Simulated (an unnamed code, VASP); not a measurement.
# One calculation of Pb3Cl2, two programs

File INCAR:

```
PREC = Accurate ; ENCUT = 600
EDIFF = 1E-7 ; ISMEAR = 0
SIGMA = 0.1 ; LREAL = False
LASPH = True ; NELM = 100
ALGO = Normal ; ISIF = 3
LWAVE = False ; LCHARG = False
GGA = PE ; IBRION = 2
NSW = 90 ; EDIFFG = -0.04
```

The input KPOINTS:

```
regular mesh
0
Gamma
  3 3 4
```

POSCAR

```
Pb3Cl2
1.0
    6.6814940771      0.0000000000      0.0000000000
   -3.3407470386      5.7863436060      0.0000000000
    0.0000000000      0.0000000000      4.7990564413
Pb Cl
3 2
Direct
    0.7671229442      0.7671229442      0.5000000000
    0.2328770558      0.0000000000      0.5000000000
    0.0000000000      0.2328770558      0.5000000000
    0.0000000000      0.0000000000      0.3333333333
    0.0000000000      0.0000000000      0.6666666667
```

Input for the unnamed code:

```yaml
crystal:
  lattice:
    - [6.6814940771, 0.0, 0.0]
    - [-3.3407470386, 5.786343606, 0.0]
    - [0.0, 0.0, 4.7990564413]
  atoms:
    - { symbol: Pb, position: [0.7671229442, 0.7671229442, 0.5] }
    - { symbol: Pb, position: [0.2328770558, 0.0, 0.5] }
    - { symbol: Pb, position: [0.0, 0.2328770558, 0.5] }
    - { symbol: Cl, position: [0.0, 0.0, 0.3333333333] }
    - { symbol: Cl, position: [0.0, 0.0, 0.6666666667] }
basis:
  ecutwfc: 420
kpoints:
  mp_grid: { grid: [3, 3, 4] }
hamiltonian:
  xc: pbe
scf:
  occupations: { method: gaussian, width: 0.1 }
  lower_state_search: "off"
output:
  forces: true
  stress: true
  eigenvalues: true
relax:
  adjacent_minimum: "off"
  f_tol: 0.04
  max_steps: 70
  cell: { stress_tol: 0.4 }
```

Alike in both runs: task relaxation of cell and atoms; functional PBE; k mesh 3 × 3 × 4; occupations gaussian, width 0.1 eV; no spin polarisation.

```csv
,VASP,unnamed code
version,VASP 6.6.1,unnamed code
potentials or method,"VASP PAW PBE potentials, release 64 (Pb_d, Cl)","scalar-relativistic, plane waves, PAW"
plane-wave cutoff (eV),600,420
valence electrons in the cell,56,56
```

|  | VASP | unnamed code | unnamed code less VASP |
| --- | --- | --- | --- |
| gap on the k mesh at the Fermi level, each at its own relaxed structure (eV) | none | none | - |
| relaxed volume (Å³/atom) | 49.98 | 53.49 | +3.509 |
| relaxed length of the cell vector where the two differ most in proportion (Å) | 7.771 | 8.321 | +0.5505 |

A gap of «none» marks a metal or a gap that the smearing closes. One of these differences is far larger than is usual between the two programs; its cause wasn't traced.

The k mesh is coarse, so the values compare programs but aren't converged. Neither program's run includes spin-orbit coupling. Noted on VASP's run: the volume moved by over 15 %.

Time and hardware:

|  | unnamed code | VASP |
| --- | --- | --- |
| wall time | 124 s | not given |
| run on | 1 thread | 1 core |
| processor | AMD EPYC 7B13 (Zen 3) | virtual AMD Turin |
| launch command | `dft run input.yaml --threads 1 --pin off --max-ram 2560MiB --backend cpu --events-out ev --progress --plain --runs-dir out` | `mpirun -np 1 vasp_std > vasp.out` |

Each time is that of a single run on a host shared with other jobs, which can slow it. The unnamed code's time covers its whole relaxation, of 26 steps. The unnamed code was a development build. These times show the scale of the cost.
